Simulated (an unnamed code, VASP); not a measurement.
## Two plane-wave programs on ZnAg

The input INCAR:

```
PREC = Accurate ; ENCUT = 500
EDIFF = 1E-6 ; ISMEAR = 0
SIGMA = 0.1 ; LREAL = F
LASPH = T ; NELM = 120
ALGO = Normal ; ISIF = 2
LWAVE = F ; LCHARG = T
LELF = T ; LVHAR = T
NBANDS = 18 ; GGA_COMPAT = F
```

The input KPOINTS:

```
regular mesh
0
Gamma
  8 8 4
```

File POSCAR:

```
ZnAg
1.0
    1.5508322200     -2.2996816600      0.0000000000
    1.5508322200      2.2996816600      0.0000000000
    0.0000000000      0.0000000000      4.4291616400
Zn Ag
1 1
Direct
    0.5000000000      0.5000000000      0.5000000000
    0.0000000000      0.0000000000      0.0000000000
```

Input for the unnamed code:

```yaml
crystal:
  lattice:
    - [1.55083222, -2.29968166, 0.0]
    - [1.55083222, 2.29968166, 0.0]
    - [0.0, 0.0, 4.42916164]
  atoms:
    - { symbol: Zn, position: [0.5, 0.5, 0.5] }
    - { symbol: Ag, position: [0.0, 0.0, 0.0] }
basis:
  ecutwfc: 420
kpoints:
  mp_grid: { grid: [8, 8, 4] }
hamiltonian:
  xc: lda
scf:
  occupations: { method: gaussian, width: 0.1 }
output:
  forces: true
  stress: true
  eigenvalues: true
```

Alike in both runs: task single point; functional LDA; k mesh 8 × 8 × 4; occupations gaussian, width 0.1 eV; no spin polarisation.

```csv
,VASP,unnamed code
version,VASP 6.6.1,unnamed code
potentials or method,"VASP PAW LDA potentials, release 64 (Zn, Ag)","scalar-relativistic, plane waves, PAW"
plane-wave cutoff (eV),500,420
valence electrons in the cell,23,31
```

VASP gave:

| Property | Result |
| --- | --- |
| gap on the k mesh at the Fermi level (eV) | none |
| pressure (GPa) | -6.6 |
| traceless stress, the component that is largest in VASP (GPa) | -2.32 |

Problem. Estimate the unnamed code's values.

Solution. gap on the k mesh at the Fermi level (eV): none; pressure (GPa): -7.0; traceless stress, the component that is largest in VASP (GPa): -2.16.

LDA's correlation is that of Perdew and Zunger in VASP and of Perdew and Wang (1992) in the unnamed code. A gap of «none» marks a metal or a gap that the smearing closes. VASP's potentials hold 23 valence electrons a cell and the unnamed code's 31, so a difference there can come from the potentials and not from the codes.
